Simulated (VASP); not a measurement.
# B18HN17 (a cell with a defect) in VASP: notebook

B18HN17 (a cell with a defect) is run at these levels: PBE, LDA; tasks: single point.

Everything below comes from runs of VASP 6.6.1. Logs are shortened: lines on timing, memory, paths and dates and some standing lists are left out, and cuts for length are marked.

### Step 1. The cell of the first run

The cell holds a defect, 36 atoms: a = 7.465 Å, b = 7.465 Å, c = 6.495 Å, α = 90.00°, β = 90.00°, γ = 120.00°.

### Step 2. Single point, PBE

Contents of INCAR:

```
SYSTEM = B18HN17
  PREC = Accurate
  ENCUT = 520
  EDIFF = 1E-6
  ISMEAR = -1
  SIGMA = 0.01
  LREAL = Auto
  LASPH = .True.
  NELM = 120
  ALGO = Normal
  ISIF = 2
  LWAVE = .False.
  LCHARG = .False.
  GGA = PE
  NBANDS = 94
  NELECT = 138.0
  GGA_COMPAT = .False.
```

Contents of KPOINTS:

```
Automatic mesh
0
Gamma
  1 1 1
  0 0 0
```

Contents of POSCAR:

```
B18HN17
1.0
    7.4650312844      0.0000000000      0.0000000000
   -3.7325156422      6.4649067324      0.0000000000
    0.0000000000      0.0000000000      6.4954828762
B N H
18 17 1
Direct
    0.1094660246      0.2197803892      0.2488080991
    0.2211202671      0.1112546185      0.7490523795
    0.1142981518      0.5560898697      0.2499177814
    0.2211650284      0.4448255815      0.7486823678
    0.1126882275      0.8876126496      0.2497112573
    0.2215711427      0.7782415524      0.7486182333
    0.4322257085      0.1956753536      0.2477186442
    0.5551141216      0.1113051314      0.7490311620
    0.4368692096      0.5622035344      0.2495182748
    0.5548726361      0.4449305447      0.7487023703
    0.4436922901      0.8856802800      0.2493539802
    0.5549770054      0.7786499973      0.7488228226
    0.7803174767      0.2189061134      0.2497244219
    0.8881629980      0.1116568316      0.7486703640
    0.8072782512      0.5687637075      0.2519237368
    0.8885117411      0.4446951838      0.7481477767
    0.7795381892      0.8898684821      0.2505845574
    0.8885779410      0.7787100480      0.7481036198
    0.1108192850      0.2223185336      0.7488467254
    0.2225488847      0.1111885376      0.2482055018
    0.1107981612      0.5556610062      0.7482339697
    0.2233837070      0.4419920296      0.2489909812
    0.1108305615      0.8889876515      0.7485328508
    0.2227760290      0.7770010548      0.2496827557
    0.4441345663      0.2222865222      0.7497003048
    0.5588306550      0.1123520826      0.2487527441
    0.4441561486      0.5556676473      0.7489939266
    0.4441499335      0.8890094520      0.7490818482
    0.5574369337      0.7758036185      0.2501956301
    0.7774848287      0.2223326406      0.7486316798
    0.8894763266      0.1098040075      0.2497992321
    0.7775336188      0.5556928923      0.7473922210
    0.8876486301      0.4404623291      0.2506463460
    0.7774932004      0.8889924713      0.7485608831
    0.8887064477      0.7773657155      0.2512695719
    0.5486602018      0.4471073351      0.2498076173
```

Potentials or basis: VASP PAW PBE potentials, release 64 (B, N, H).

Started as:

```console
$ cat potpaw_PBE.64/B/POTCAR potpaw_PBE.64/N/POTCAR potpaw_PBE.64/H/POTCAR > POTCAR
$ mpirun -np 1 vasp_gam > vasp.out
```

OUTCAR:

```text
SYSTEM = B18HN17
   PREC = Accurate
   ENCUT = 520
   EDIFF = 1E-6
   ISMEAR = -1
   LREAL = Auto
   LASPH = .True.
   NELM = 120
   ISIF = 2
   GGA = PE
   NELECT = 138.0

 ion  position               nearest neighbor table
   1  0.109  0.220  0.249-  31 1.42  20 1.43  22 1.44
   2  0.221  0.111  0.749-  19 1.43  23 1.44  25 1.44
   3  0.114  0.556  0.250-  24 1.43  22 1.44  33 1.47
   4  0.221  0.445  0.749-  21 1.43  19 1.44  27 1.44
   5  0.113  0.888  0.250-  24 1.43  20 1.45  35 1.45
   6  0.222  0.778  0.749-  23 1.43  28 1.44  21 1.44
   7  0.432  0.196  0.248-  20 1.36  26 1.37
   8  0.555  0.111  0.749-  25 1.43  28 1.44  30 1.44
   9  0.437  0.562  0.250-  22 1.38  29 1.38  36 1.47
  10  0.555  0.445  0.749-  27 1.43  25 1.44  32 1.44
  11  0.444  0.886  0.249-  24 1.43  29 1.45  26 1.47
  12  0.555  0.779  0.749-  28 1.43  34 1.44  27 1.44
  13  0.780  0.219  0.250-  31 1.41  26 1.43  33 1.43
  14  0.888  0.112  0.749-  30 1.43  19 1.44  34 1.44
  15  0.807  0.569  0.252-  35 1.36  33 1.36
  16  0.889  0.445  0.748-  32 1.44  21 1.44  30 1.44
  17  0.780  0.890  0.251-  31 1.42  35 1.43  29 1.44
  18  0.889  0.779  0.748-  34 1.43  23 1.44  32 1.44
  19  0.111  0.222  0.749-   2 1.43   4 1.44  14 1.44
  20  0.223  0.111  0.248-   7 1.36   1 1.43   5 1.45
  21  0.111  0.556  0.748-   4 1.43  16 1.44   6 1.44
[... 12 lines left out ...]
  34  0.777  0.889  0.749-  18 1.43  12 1.44  14 1.44
  35  0.889  0.777  0.251-  15 1.36  17 1.43   5 1.45
  36  0.549  0.447  0.250-   9 1.47

  LATTYP: Found a hexagonal cell.
 ALAT       =     7.4650312844
 C/A-ratio  =     0.8701213202

  Lattice vectors:

 A1 = (   7.4650312844,   0.0000000000,   0.0000000000)
 A2 = (  -3.7325156422,   6.4649067324,   0.0000000000)
 A3 = (   0.0000000000,   0.0000000000,   6.4954828762)

Analysis of symmetry for initial positions (statically):
=====================================================================
 Subroutine PRICEL returns:
 Original cell was already a primitive cell.

 Routine SETGRP: Setting up the symmetry group for a
 hexagonal supercell.

 Subroutine GETGRP returns: Found  1 space group operations
 (whereof  1 operations were pure point group operations)
 out of a pool of 24 trial point group operations.

The static configuration has the point symmetry C_1 .

Analysis of symmetry for dynamics (positions and initial velocities):
=====================================================================
 Subroutine PRICEL returns:
 Original cell was already a primitive cell.

 Routine SETGRP: Setting up the symmetry group for a
 hexagonal supercell.

 Subroutine GETGRP returns: Found  1 space group operations
 (whereof  1 operations were pure point group operations)
 out of a pool of 24 trial point group operations.

The dynamic configuration has the point symmetry C_1 .

 Subroutine INISYM returns: Found  1 space group operations
 (whereof  1 operations are pure point group operations),
 and found     1 'primitive' translations

----------------------------------------------------------------------------------------

                                     Primitive cell

  volume of cell :     313.4768

  direct lattice vectors                    reciprocal lattice vectors
     7.465031284  0.000000000  0.000000000     0.133957911  0.077340636  0.000000000
    -3.732515642  6.464906732  0.000000000     0.000000000  0.154681273  0.000000000
     0.000000000  0.000000000  6.495482876     0.000000000  0.000000000  0.153953142

  length of vectors
     7.465031284  7.465031284  6.495482876     0.154681273  0.154681273  0.153953142

  position of ions in fractional coordinates (direct lattice)
     0.109466025  0.219780389  0.248808099
     0.221120267  0.111254618  0.749052380
     0.114298152  0.556089870  0.249917781
     0.221165028  0.444825581  0.748682368
     0.112688228  0.887612650  0.249711257
     0.221571143  0.778241552  0.748618233
[... 28 lines left out ...]
     0.888706448  0.777365715  0.251269572
     0.548660202  0.447107335  0.249807617

  ion indices of the primitive-cell ions
   primitive index   ion index
                 1           1
                 2           2
                 3           3
                 4           4
                 5           5
                 6           6
[... 28 lines left out ...]
                35          35
                36          36

----------------------------------------------------------------------------------------

 KPOINTS: Automatic mesh

Automatic generation of k-mesh.
 Grid dimensions read from file:
 generate k-points for:    1    1    1

 Generating k-lattice:

  Cartesian coordinates                     Fractional coordinates (reciprocal lattice)
     0.133957911  0.077340636  0.000000000     1.000000000 -0.000000000  0.000000000
     0.000000000  0.154681273  0.000000000     0.000000000  1.000000000  0.000000000
[... 23 lines left out ...]
   NGXF,Y,Z  is equivalent  to a cutoff of  24.94, 24.94, 24.57 a.u.
 SYSTEM =  B18HN17
   PREC   = accura    normal or accurate (medium, high low for compatibility)
   ISTART =      0    job   : 0-new  1-cont  2-samecut
   ICHARG =      2    charge: 1-file 2-atom 10-const
   ISPIN  =      1    spin polarized calculation?
   LNONCOLLINEAR =      F non collinear calculations
   LSORBIT =      F    spin-orbit coupling
   LASPH  =      T    aspherical Exc in radial PAW
   ENCUT  =  520.0 eV  38.22 Ry    6.18 a.u.  13.88 13.88 12.08*2*pi/ulx,y,z
   NELM   =    120;   NELMIN=  2; NELMDL= -5     # of ELM steps
   EDIFF  = 0.1E-05   stopping-criterion for ELM
   LREAL  =      T    real-space projection
   EDIFFG = 0.1E-04   stopping-criterion for IOM
   NSW    =      0    number of steps for IOM
   IBRION =     -1    ionic relax: 0-MD 1-quasi-New 2-CG
   NFREE  =      0    steps in history (QN), initial steepest desc. (CG)
   ISIF   =      2    stress and relaxation
   ISYM   =      2    0-nonsym 1-usesym 2-fastsym
   POTIM  = 0.5000    time-step for ionic-motion
   TEBEG  =    0.0;   TEEND  =   0.0 temperature during run
   PSTRESS=    0.0 pullay stress
   NELECT =     138.0000    total number of electrons
   NUPDOWN=      -1.0000    fix difference up-down
   EMIN   =  10.00;   EMAX   =-10.00  energy-range for DOS
   EFERMI =   0.00;   METHOD = LEGACY
   ISMEAR =    -1;   SIGMA  =   0.01  broadening in eV -4-tet -1-fermi 0-gaus
   EFERMI_NEDOS =   21; number of points for ismear=-14 and -15
   IALGO  =     38    algorithm
   IMIX   =      4    mixing-type and parameters
     AMIX     =   0.40;   BMIX     =  1.00
     AMIX_MAG =   1.60;   BMIX_MAG =  1.00
  volume/ion in A,a.u.               =       8.71        58.76
  Fermi-wavevector in a.u.,A,eV,Ry     =   1.245373  2.353414 21.102006  1.550954
  Thomas-Fermi vector in A             =   2.379598
   LORBIT       =      0    0 simple, 1 ext, 2 COOP (PROOUT), +10 PAW based schemes
   GGA     = PE    functional components
   LHFCALC =     F    Hartree Fock is set to
   AEXX    =    0.0000 exact exchange contribution
   IVDW    =     0    specifies the selected vdW correction
   LEPSILON=     F    determine dielectric tensor
   LRPA    =     F    only Hartree local field effects (RPA)
 non-spin polarized calculation
  energy-cutoff  :      520.00
  volume of cell :      313.48
 maximum number of plane-waves:      4207
 NGX is ok and might be reduce to    54

 number of electron     137.9999996 magnetization

 Free energy of the ion-electron system (eV)
  ---------------------------------------------------
  ext. energy  EPLUGINS =         0.00000000
  ---------------------------------------------------
  free energy    TOTEN  =      -310.86615797 eV

  energy without entropy =     -310.86615797  energy(sigma->0) =     -310.86615797

 E-fermi :   3.4016     XC(G=0): -10.0519

 val. band max:        3.0886870581   @ k =   0.0000   0.0000   0.0000
 cond. band min:       5.3601291705   @ k =   0.0000   0.0000   0.0000
 fundamental gap:      2.2714421123
 Fermi energy:         3.4015934994

 k-point     1 :       0.0000    0.0000    0.0000
  band No.  band energies     occupation
      1     -16.2632      2.00000
      2     -14.6870      2.00000
      3     -14.6701      2.00000
      4     -14.5638      2.00000
      5     -14.5138      2.00000
      6     -14.4308      2.00000
[... 73 lines left out ...]
     80       9.0640      0.00000
     81       9.3261      0.00000
 [bands above 81 left out]

------------------------ aborting loop because EDIFF is reached ----------------------------------------

  FORCE on cell =-STRESS in cart. coord.  units (eV):
  Direction    XX          YY          ZZ          XY          YZ          ZX
  --------------------------------------------------------------------------------------
  -------------------------------------------------------------------------------------
  Total        9.2747872      8.7650320     -9.4503461     -0.0380599     -0.0054631     -0.0063270
  in kB       47.4033677     44.7980128    -48.3006482     -0.1945240     -0.0279218     -0.0323370
  external PRESSURE =      14.6335774 kB  Pullay stress =       0.0000000 kB

 VOLUME and BASIS-vectors are now :
 -----------------------------------------------------------------------------
  energy-cutoff  :      520.00
  volume of cell :      313.48
      direct lattice vectors                 reciprocal lattice vectors
     7.465031284  0.000000000  0.000000000     0.133957911  0.077340636  0.000000000
    -3.732515642  6.464906732  0.000000000     0.000000000  0.154681273  0.000000000
     0.000000000  0.000000000  6.495482876     0.000000000  0.000000000  0.153953142

 POSITION                                       TOTAL-FORCE (eV/Angst)
 -----------------------------------------------------------------------------------
     -0.00317      1.42086      1.61613        -0.118794      0.180995      0.012344
      1.23541      0.71925      4.86546         0.156409     -0.026220      0.008756
     -1.22237      3.59507      1.62334        -0.230029      0.488383      0.001640
     -0.00931      2.87576      4.86305         0.228126     -0.161826      0.013832
     -2.47181      5.73833      1.62200         0.637418     -0.361320      0.003397
     -1.25076      5.03126      4.86264         0.178311     -0.102774      0.004869
[... 28 lines left out ...]
      3.73269      5.02560      1.63212        -0.673183      0.331812     -0.014271
      2.42693      2.89051      1.62262         0.224434     -0.109708     -0.002726
 -----------------------------------------------------------------------------------
    total drift:                               -0.004473      0.003850     -0.002058

  FREE ENERGIE OF THE ION-ELECTRON SYSTEM (eV)
  ---------------------------------------------------
  free  energy   TOTEN  =      -310.8661579723 eV

  energy  without entropy=     -310.8661579723  energy(sigma->0) =     -310.86615797
```

Wall time 60 s (1 thread of Intel Xeon (Emerald Rapids), shared host); peak memory 0.35 GiB.

Results:

* Free energy: -310.8662 eV
* Largest force: 0.826 eV/Å

Forces in eV/Å, atoms in the order of the input:
```
B   -0.119  0.181  0.012
B    0.156 -0.026  0.009
B   -0.230  0.488  0.002
B    0.228 -0.162  0.014
B    0.637 -0.361  0.003
B    0.178 -0.103  0.005
B    0.081 -0.058  0.018
B    0.167 -0.049  0.012
B   -0.423  0.243  0.005
B    0.188 -0.105  0.004
B   -0.547 -0.036  0.003
B    0.258 -0.115  0.005
B   -0.300  0.163  0.003
B    0.221 -0.129  0.006
B   -0.009 -0.087 -0.012
B    0.122 -0.119 -0.001
B   -0.220  0.020 -0.006
B    0.097 -0.123  0.006
N   -0.151  0.125 -0.004
N   -0.610  0.452  0.001
N   -0.173  0.070  0.002
N    0.332 -0.756  0.000
N   -0.195  0.114 -0.002
N    0.130 -0.075 -0.009
N   -0.169  0.108 -0.009
N    0.448  0.117 -0.002
N   -0.179  0.099 -0.008
N   -0.147  0.119 -0.005
N    0.805  0.106 -0.013
N   -0.214  0.123 -0.001
N    0.292 -0.167 -0.011
N   -0.174  0.089  0.003
N    0.151 -0.438 -0.010
N   -0.183  0.070 -0.002
N   -0.673  0.332 -0.014
H    0.224 -0.110 -0.003
```

Caveat: the k points lie up to 0.97 Å⁻¹ apart, too coarse for converged energies, forces and pressures; the cell carries a net charge on a neutralising background, which shifts energy and pressure; the cell is charged against a uniform background, so pressure and absolute levels hang on convention.

### Step 3. Single point, PBE

Contents of INCAR:

```
PREC = Accurate
ENCUT = 520
EDIFF = 1E-6
ISMEAR = 0
SIGMA = 0.01
LREAL = Auto
LASPH = T
NELM = 120
ALGO = Normal
ISIF = 2
LWAVE = F
LCHARG = F
GGA = PE
NELECT = 138.0
NBANDS = 94
GGA_COMPAT = F
```

Contents of KPOINTS:

```
Automatic mesh
0
Gamma
  1 1 1
  0.25 0.25 0.25
```

POSCAR is that of step 2.

Potentials or basis: VASP PAW PBE potentials, release 64 (B, N, H).

Started as:

```console
$ cat potpaw_PBE.64/B/POTCAR potpaw_PBE.64/N/POTCAR potpaw_PBE.64/H/POTCAR > POTCAR
$ mpirun -np 1 vasp_std > vasp.out
```

It took 7.9 min on 1 thread of Intel Xeon 8481C, shared host; peak memory 0.43 GiB.

It converged, with:

| Property | Result |
| --- | --- |
| Free energy | -312.1940 eV |
| Largest force | 0.320 eV/Å |

Forces on the atoms (eV/Å):
```
B   -0.210  0.145  0.010
B    0.167 -0.093  0.006
B   -0.205 -0.105 -0.001
B    0.190 -0.112  0.012
B    0.153 -0.074  0.002
B    0.192 -0.108  0.005
B    0.050  0.067  0.012
B    0.158 -0.125  0.010
B   -0.089  0.039  0.005
B    0.168 -0.099  0.003
B   -0.015  0.250  0.003
B    0.193 -0.106  0.006
B   -0.186  0.095  0.004
B    0.232 -0.134  0.006
B   -0.057 -0.090 -0.003
B    0.186 -0.076  0.002
B   -0.236  0.122 -0.003
B    0.161 -0.095  0.010
N   -0.188  0.105 -0.004
N   -0.101  0.082  0.000
N   -0.183  0.103  0.005
N    0.242 -0.051  0.000
N   -0.177  0.102 -0.001
N    0.120 -0.073 -0.008
N   -0.169  0.104 -0.011
N   -0.070 -0.250 -0.003
N   -0.185  0.103 -0.009
N   -0.182  0.109 -0.007
N    0.146 -0.171 -0.014
N   -0.191  0.111 -0.001
N    0.276 -0.161 -0.010
N   -0.171  0.092  0.004
N    0.198  0.169 -0.010
N   -0.183  0.111 -0.003
N   -0.122  0.076 -0.015
H    0.086 -0.061 -0.003
```

Levels at points of the mesh, in eV from the Fermi level:
```
           k point  band 65  band 66  band 67  band 68  band 69  band 70  band 71  band 72  band 73  band 74
(0.25, 0.25, 0.25)    -1.47    -0.62    -0.49    -0.40    -0.06     1.83     2.20     2.60     3.83     4.13
```

Caveat: the cell carries a net charge on a neutralising background, which shifts energy and pressure; the cell is charged against a uniform background, so pressure and absolute levels hang on convention.

### Step 4. Single point, LDA

Contents of INCAR:

```
  ALGO = Normal
  EDIFF = 1E-6
  ENCUT = 520
  GGA = CA
  GGA_COMPAT = False
  ISIF = 2
  ISMEAR = -1
  LASPH = True
  LCHARG = False
  LREAL = Auto
  LWAVE = False
  NBANDS = 94
  NELECT = 138.0
  NELM = 120
  PREC = Accurate
  SIGMA = 0.01
```

KPOINTS is that of step 3.

Contents of POSCAR:

```
B18HN17
1.0
    7.4650312844      0.0000000000      0.0000000000
   -3.7325156422      6.4649067324      0.0000000000
    0.0000000000      0.0000000000      6.4954828762
B N H
18 17 1
Direct
    0.1094660824      0.2197805084      0.2488087356
    0.2211202107      0.1112545597      0.7490516959
    0.1142982655      0.5560899810      0.2499184310
    0.2211649830      0.4448255223      0.7486816919
    0.1126883245      0.8876127742      0.2497119028
    0.2215710885      0.7782414925      0.7486175583
    0.4322258600      0.1956756697      0.2477193253
    0.5551140686      0.1113050647      0.7490304866
    0.4368693149      0.5622034630      0.2495189213
    0.5548725919      0.4449304858      0.7487017268
    0.4436923695      0.8856803576      0.2493546303
    0.5549769515      0.7786499308      0.7488221405
    0.7803175311      0.2189061951      0.2497250835
    0.8881629384      0.1116567616      0.7486697008
    0.8072786318      0.5687639441      0.2519244207
    0.8885116977      0.4446951274      0.7481471184
    0.7795381945      0.8898685354      0.2505851973
    0.8885778884      0.7787099835      0.7481029412
    0.1108192266      0.2223184681      0.7488460768
    0.2225489676      0.1111886519      0.2482061479
    0.1107981114      0.5556609461      0.7482333056
    0.2233837680      0.4419921385      0.2489916428
    0.1108305119      0.8889875916      0.7485321808
    0.2227761060      0.7770011485      0.2496834138
    0.4441345131      0.2222864567      0.7496996439
    0.5588307066      0.1123522114      0.2487534292
    0.4441561025      0.5556675823      0.7489932767
    0.4441498828      0.8890093890      0.7490811841
    0.5574369643      0.7758036257      0.2501962893
    0.7774847747      0.2223325813      0.7486310306
    0.8894763703      0.1098040959      0.2497998946
    0.7775335705      0.5556928329      0.7473915778
    0.8876487314      0.4404624069      0.2506470221
    0.7774931472      0.8889924055      0.7485602404
    0.8887065305      0.7773658467      0.2512702387
    0.5486595524      0.4471066605      0.2498083353
```

Potentials or basis: VASP PAW LDA potentials, release 64 (B, N, H).

Started as:

```console
$ cat potpaw_LDA.64/B/POTCAR potpaw_LDA.64/N/POTCAR potpaw_LDA.64/H/POTCAR > POTCAR
$ mpirun -np 1 vasp_std > vasp.out
```

Run time: 6.7 min. Hardware: 1 thread of Intel Xeon 8481C, shared host; peak memory 0.36 GiB.

It converged, with:

- Free energy: -342.2692 eV
- Largest force: 0.345 eV/Å

Forces on the atoms (eV/Å):
```
B   -0.223  0.126  0.010
B    0.169 -0.098  0.007
B   -0.206 -0.137 -0.001
B    0.184 -0.105  0.012
B    0.117 -0.054  0.003
B    0.190 -0.107  0.004
B    0.052 -0.091  0.012
B    0.153 -0.129  0.011
B   -0.303  0.165  0.005
B    0.166 -0.098  0.003
B    0.011  0.266  0.004
B    0.184 -0.105  0.005
B   -0.168  0.086  0.004
B    0.229 -0.133  0.005
B    0.064 -0.021 -0.001
B    0.188 -0.070  0.000
B   -0.224  0.142 -0.001
B    0.166 -0.094  0.008
N   -0.187  0.103 -0.004
N   -0.069  0.023  0.003
N   -0.180  0.100  0.004
N    0.221  0.002  0.003
N   -0.176  0.102 -0.002
N    0.122 -0.073 -0.007
N   -0.168  0.095 -0.014
N   -0.098 -0.311 -0.002
N   -0.189  0.106 -0.012
N   -0.177  0.108 -0.009
N    0.088 -0.179 -0.014
N   -0.188  0.109 -0.003
N    0.271 -0.158 -0.009
N   -0.162  0.095  0.005
N    0.239  0.225 -0.008
N   -0.181  0.111 -0.005
N   -0.051  0.080 -0.015
H    0.137 -0.082 -0.003
```

Levels at points of the mesh, in eV from the Fermi level:
```csv
k point,band 65,band 66,band 67,band 68,band 69,band 70,band 71,band 72,band 73,band 74
"(0.25, 0.25, 0.25)",-1.67,-0.82,-0.69,-0.59,-0.25,1.63,2.00,2.32,3.54,3.82
```

Caveat: the cell carries a net charge on a neutralising background, which shifts energy and pressure; the cell is charged against a uniform background, so pressure and absolute levels hang on convention.
